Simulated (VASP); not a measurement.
Ba2VReO6, 10 atoms in the cell. Symmetry: Fm-3m, No. 225, cubic system. Conventional cell: a = 8.158 Å, b = 8.158 Å, c = 8.158 Å, α = 90.00°, β = 90.00°, γ = 90.00°. Within 2.7 Å of Re (site symmetry m-3m) lie 6 O at 2.04 Å. Within 2.7 Å of V (site symmetry m-3m) lie 6 O at 2.04 Å. O (site symmetry 4mm) has 1 Re at 2.04 Å and 1 V at 2.04 Å within 2.7 Å. Within 3.8 Å of Ba (site symmetry -43m) lie 12 O at 2.88 Å and 4 Re at 3.53 Å and 4 V at 3.53 Å. 

| Quantity | Value |
| --- | --- |
| Program | VASP 6.6.1 |
| Task | single point |
| Functional | r2SCAN |
| Potentials or basis | VASP PAW PBE potentials, release 64 (Re_sv_GW, V_sv, O_h, Ba_sv) |
| Cutoff | 1480 eV |
| k mesh | 4 × 4 × 4 |
| Occupations | fermi-dirac, width 0.1 eV |
| Spin | no spin polarisation |
| Dipole correction | no |
| Further INCAR settings | ALGO = Normal; EDIFF = 1e-06; NBANDS = 53 |

Potentials or basis: VASP PAW PBE potentials, release 64 (Re_sv_GW, V_sv, O_h, Ba_sv).

Run with:

```bash
$ cat potpaw_PBE.64/Re_sv_GW/POTCAR potpaw_PBE.64/V_sv/POTCAR potpaw_PBE.64/O_h/POTCAR potpaw_PBE.64/Ba_sv/POTCAR > POTCAR
$ cp INCAR.step1 INCAR
$ mpirun -np 1 vasp_std > vasp.out
$ cp INCAR.step2 INCAR
$ mpirun -np 1 vasp_std > vasp.out
```

Hardware: 1 thread of Intel(R) Xeon(R) Platinum 8488C (Sapphire Rapids), with other jobs on the host.

How long does it take, and how much memory?

Run time: 45 min on 1 thread of Intel(R) Xeon(R) Platinum 8488C (Sapphire Rapids), with other jobs on the host, peak memory 1.1 GiB. Counts: k points 8.
